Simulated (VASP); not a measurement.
# B2Ru3 (P-3m1) in VASP: notebook, part 2 of 3

VASP 6.6.1. The steps go on from the part before.

### 3 Single point, PBE

INCAR reads:

```
SYSTEM = B2Ru3
PREC = Accurate
ENCUT = 520
EDIFF = 1E-6
ISMEAR = 0
SIGMA = 0.2
LREAL = .FALSE.
LASPH = .TRUE.
NELM = 80
ALGO = Fast
ISIF = 2
LWAVE = .FALSE.
LCHARG = .FALSE.
GGA = PE
NBANDS = 59
```

KPOINTS reads:

```
regular mesh
0
G
  8 4 4
  0 0 0
```

POSCAR reads:

```
B2Ru3
1.0
    2.9136411476      0.0000000000      0.0000000000
    0.0000000000      5.0465745026      0.0000000000
    0.0000000000      0.0000000000      7.5413843010
B Ru
4 6
Direct
    0.5000000000      0.1666666667      0.8115893193
    1.0000000000      0.6666666667      0.8115893193
    1.0000000000      0.3333333333      0.1884106807
    0.5000000000      0.8333333333      0.1884106807
    0.5000000000      0.1666666667      0.3584900063
    1.0000000000      0.6666666667      0.3584900063
    1.0000000000      0.3333333333      0.6415099937
    0.5000000000      0.8333333333      0.6415099937
    1.0000000000      0.0000000000      1.0000000000
    0.5000000000      0.5000000000      0.0000000000
```

Potentials or basis: VASP PAW PBE potentials, release 64 (B, Ru_pv).

Run with:

```bash
cat potpaw_PBE.64/B/POTCAR potpaw_PBE.64/Ru_pv/POTCAR > POTCAR
mpirun -np 1 vasp_std > vasp.out
```

OUTCAR:

```text
SYSTEM = B2Ru3
   PREC = Accurate
   ENCUT = 520
   EDIFF = 1E-6
   ISMEAR = 0
   LREAL = .FALSE.
   LASPH = .TRUE.
   NELM = 80
   ISIF = 2
   GGA = PE

 ion  position               nearest neighbor table
   1  0.500  0.167  0.812-   7 2.12   7 2.12   8 2.12  10 2.20   9 2.20   9 2.20
   2  0.000  0.667  0.812-   8 2.12   8 2.12   7 2.12   9 2.20  10 2.20  10 2.20
   3  0.000  0.333  0.188-   5 2.12   5 2.12   6 2.12   9 2.20  10 2.20  10 2.20
   4  0.500  0.833  0.188-   6 2.12   6 2.12   5 2.12  10 2.20   9 2.20   9 2.20
   5  0.500  0.167  0.358-   3 2.12   3 2.12   4 2.12   7 2.72   7 2.72   8 2.72   6 2.91   6 2.91
                             6 2.91   6 2.91  10 3.18   9 3.18   9 3.18
   6  0.000  0.667  0.358-   4 2.12   4 2.12   3 2.12   8 2.72   8 2.72   7 2.72   5 2.91   5 2.91
                             5 2.91   5 2.91   9 3.18  10 3.18  10 3.18
   7  0.000  0.333  0.642-   1 2.12   1 2.12   2 2.12   5 2.72   5 2.72   6 2.72   8 2.91   8 2.91
                             8 2.91   8 2.91   9 3.18  10 3.18  10 3.18
   8  0.500  0.833  0.642-   2 2.12   2 2.12   1 2.12   6 2.72   6 2.72   5 2.72   7 2.91   7 2.91
                             7 2.91   7 2.91  10 3.18   9 3.18   9 3.18
   9  0.000  0.000  0.000-   2 2.20   3 2.20   1 2.20   4 2.20   1 2.20   4 2.20  10 2.91  10 2.91
                            10 2.91  10 2.91   6 3.18   7 3.18   5 3.18   8 3.18   5 3.18   8 3.18
  10  0.500  0.500  0.000-   1 2.20   4 2.20   3 2.20   2 2.20   2 2.20   3 2.20   9 2.91   9 2.91
                             9 2.91   9 2.91   5 3.18   8 3.18   6 3.18   7 3.18   7 3.18   6 3.18

  LATTYP: Found a simple orthorhombic cell.
 ALAT       =     2.9136411476
 B/A-ratio  =     1.7320508075
 C/A-ratio  =     2.5883023746

  Lattice vectors:

 A1 = (   2.9136411476,   0.0000000000,   0.0000000000)
 A2 = (   0.0000000000,   5.0465745026,   0.0000000000)
 A3 = (   0.0000000000,   0.0000000000,   7.5413843010)

Analysis of symmetry for initial positions (statically):
=====================================================================
 Subroutine PRICEL returns following result:

  LATTYP: Found a hexagonal cell.
 ALAT       =     2.9136411476
 C/A-ratio  =     2.5883023746

  Lattice vectors:

 A1 = (  -2.9136411476,   0.0000000000,   0.0000000000)
 A2 = (   1.4568205738,  -2.5232872513,   0.0000000000)
 A3 = (   0.0000000000,   0.0000000000,   7.5413843010)

   2 primitive cells build up your supercell.

 Routine SETGRP: Setting up the symmetry group for a
 simple orthorhombic supercell.

 Subroutine GETGRP returns: Found  4 space group operations
 (whereof  4 operations were pure point group operations)
 out of a pool of  8 trial point group operations.

The static configuration has the point symmetry C_2h.

Analysis of symmetry for dynamics (positions and initial velocities):
=====================================================================
 Subroutine PRICEL returns following result:

  LATTYP: Found a hexagonal cell.
 ALAT       =     2.9136411476
 C/A-ratio  =     2.5883023746

  Lattice vectors:

 A1 = (  -2.9136411476,   0.0000000000,   0.0000000000)
 A2 = (   1.4568205738,  -2.5232872513,   0.0000000000)
[... 97 lines left out ...]
 -0.125000  0.250000 -0.250000      4.000000
 [... further k-points ...]
   k-points           NKPTS =     50   k-points in BZ     NKDIM =     50   number of bands    NBANDS=     59
   number of dos      NEDOS =    301   number of ions     NIONS =     10
   total plane-waves  NPLWV =  53760
   dimension x,y,z NGX =    24 NGY =   40 NGZ =   56
   dimension x,y,z NGXF=    48 NGYF=   80 NGZF=  112
   ions per type =               4   6
   NGX,Y,Z   is equivalent  to a cutoff of  13.69, 13.18, 12.34 a.u.
   NGXF,Y,Z  is equivalent  to a cutoff of  27.39, 26.35, 24.69 a.u.
 SYSTEM =  B2Ru3
   PREC   = accura    normal or accurate (medium, high low for compatibility)
   ISTART =      0    job   : 0-new  1-cont  2-samecut
   ICHARG =      2    charge: 1-file 2-atom 10-const
   ISPIN  =      1    spin polarized calculation?
   LNONCOLLINEAR =      F non collinear calculations
   LSORBIT =      F    spin-orbit coupling
   LASPH  =      T    aspherical Exc in radial PAW
   ENCUT  =  520.0 eV  38.22 Ry    6.18 a.u.   5.42  9.38 14.02*2*pi/ulx,y,z
   NELM   =     80;   NELMIN=  2; NELMDL= -5     # of ELM steps
   EDIFF  = 0.1E-05   stopping-criterion for ELM
   LREAL  =      F    real-space projection
   EDIFFG = 0.1E-04   stopping-criterion for IOM
   NSW    =      0    number of steps for IOM
   IBRION =     -1    ionic relax: 0-MD 1-quasi-New 2-CG
   NFREE  =      0    steps in history (QN), initial steepest desc. (CG)
   ISIF   =      2    stress and relaxation
   ISYM   =      2    0-nonsym 1-usesym 2-fastsym
   POTIM  = 0.5000    time-step for ionic-motion
   TEBEG  =    0.0;   TEEND  =   0.0 temperature during run
   PSTRESS=    0.0 pullay stress
   NELECT =      96.0000    total number of electrons
   NUPDOWN=      -1.0000    fix difference up-down
   EMIN   =  10.00;   EMAX   =-10.00  energy-range for DOS
   EFERMI =   0.00;   METHOD = LEGACY
   ISMEAR =     0;   SIGMA  =   0.20  broadening in eV -4-tet -1-fermi 0-gaus
   EFERMI_NEDOS =   21; number of points for ismear=-14 and -15
   IALGO  =     68    algorithm
   IMIX   =      4    mixing-type and parameters
     AMIX     =   0.40;   BMIX     =  1.00
     AMIX_MAG =   1.60;   BMIX_MAG =  1.00
  volume/ion in A,a.u.               =      11.09        74.83
  Fermi-wavevector in a.u.,A,eV,Ry     =   1.560285  2.948511 33.123243  2.434490
  Thomas-Fermi vector in A             =   2.663519
   LORBIT       =      0    0 simple, 1 ext, 2 COOP (PROOUT), +10 PAW based schemes
   GGA     = PE    functional components
   LHFCALC =     F    Hartree Fock is set to
   AEXX    =    0.0000 exact exchange contribution
   IVDW    =     0    specifies the selected vdW correction
   LEPSILON=     F    determine dielectric tensor
   LRPA    =     F    only Hartree local field effects (RPA)
 non-spin polarized calculation
 RMM-DIIS sequential band-by-band and
 Gauss-broadening in eV      SIGMA  =   0.20
  energy-cutoff  :      520.00
  volume of cell :      110.89
 maximum number of plane-waves:      3010
 NGX is ok and might be reduce to    24

 number of electron      96.0000025 magnetization

 Free energy of the ion-electron system (eV)
  ---------------------------------------------------
  ext. energy  EPLUGINS =         0.00000000
  ---------------------------------------------------
  free energy    TOTEN  =       -82.27664842 eV

  energy without entropy =      -82.06510525  energy(sigma->0) =      -82.17087683

 E-fermi :  11.2362     XC(G=0): -13.4812

 val. band max:       11.2354992650   @ k =   0.0000   0.0000   0.0000
 cond. band min:      11.2427217248   @ k =   0.2500   0.2500   0.5000
 fundamental gap:      0.0072224598
 Fermi energy:        11.2362059082

 k-point     1 :       0.0000    0.0000    0.0000
  band No.  band energies     occupation
      1     -32.0351      2.00000
      2     -32.0239      2.00000
      3     -32.0124      2.00000
      4     -31.9976      2.00000
      5     -31.7984      2.00000
      6     -31.7331      2.00000
[... 1477 lines left out ...]
     58      15.2982      0.00000
     59      15.4356      0.00000

 [... further k-points ...]

------------------------ aborting loop because EDIFF is reached ----------------------------------------

  FORCE on cell =-STRESS in cart. coord.  units (eV):
  Direction    XX          YY          ZZ          XY          YZ          ZX
  --------------------------------------------------------------------------------------
  -------------------------------------------------------------------------------------
  Total        0.5402345      0.2445146      0.0296751      0.0000000      0.0077735      0.0000000
  in kB        7.8056497      3.5329010      0.4287646      0.0000000      0.1123162      0.0000000
  external PRESSURE =       3.9224385 kB  Pullay stress =       0.0000000 kB

 VOLUME and BASIS-vectors are now :
 -----------------------------------------------------------------------------
  energy-cutoff  :      520.00
  volume of cell :      110.89
      direct lattice vectors                 reciprocal lattice vectors
     2.913641148  0.000000000  0.000000000     0.343213165  0.000000000  0.000000000
     0.000000000  5.046574503  0.000000000     0.000000000  0.198154213  0.000000000
     0.000000000  0.000000000  7.541384301     0.000000000  0.000000000  0.132601650

 POSITION                                       TOTAL-FORCE (eV/Angst)
 -----------------------------------------------------------------------------------
      1.45682      0.84110      6.12051        -0.000000     -0.004690     -0.005361
      0.00000      3.36438      6.12051        -0.000000     -0.004690     -0.005361
      0.00000      1.68219      1.42088        -0.000000      0.004690      0.005361
      1.45682      4.20548      1.42088         0.000000      0.004690      0.005361
      1.45682      0.84110      2.70351        -0.000000     -0.009068     -0.053404
      0.00000      3.36438      2.70351        -0.000000     -0.009068     -0.053404
      0.00000      1.68219      4.83787         0.000000      0.009068      0.053404
      1.45682      4.20548      4.83787         0.000000      0.009068      0.053404
      0.00000      0.00000      0.00000        -0.000000      0.000000     -0.000000
      1.45682      2.52329      0.00000         0.000000      0.000000      0.000000
 -----------------------------------------------------------------------------------
    total drift:                                0.000000     -0.000000      0.000000

  FREE ENERGIE OF THE ION-ELECTRON SYSTEM (eV)
  ---------------------------------------------------
  free  energy   TOTEN  =       -82.2766484160 eV

  energy  without entropy=      -82.0651052529  energy(sigma->0) =      -82.17087683
```

Run time: 12 min. Hardware: 1 thread of Intel Xeon 8259CL, shared host; peak memory 0.35 GiB.

Results:

```yaml
Free_energy: -82.2766 eV
Pressure: 0.4 GPa
Largest_force: 0.054 eV/Å
Band_gap_on_the_k_mesh: zero (bands 48 and 49 overlap by 1.38 eV)
```

Forces on the atoms (eV/Å):
```
B    0.000 -0.005 -0.005
B    0.000 -0.005 -0.005
B    0.000  0.005  0.005
B    0.000  0.005  0.005
Ru   0.000 -0.009 -0.053
Ru   0.000 -0.009 -0.053
Ru   0.000  0.009  0.053
Ru   0.000  0.009  0.053
Ru   0.000  0.000  0.000
Ru   0.000  0.000  0.000
```

(Continued in part 3 of 3.)
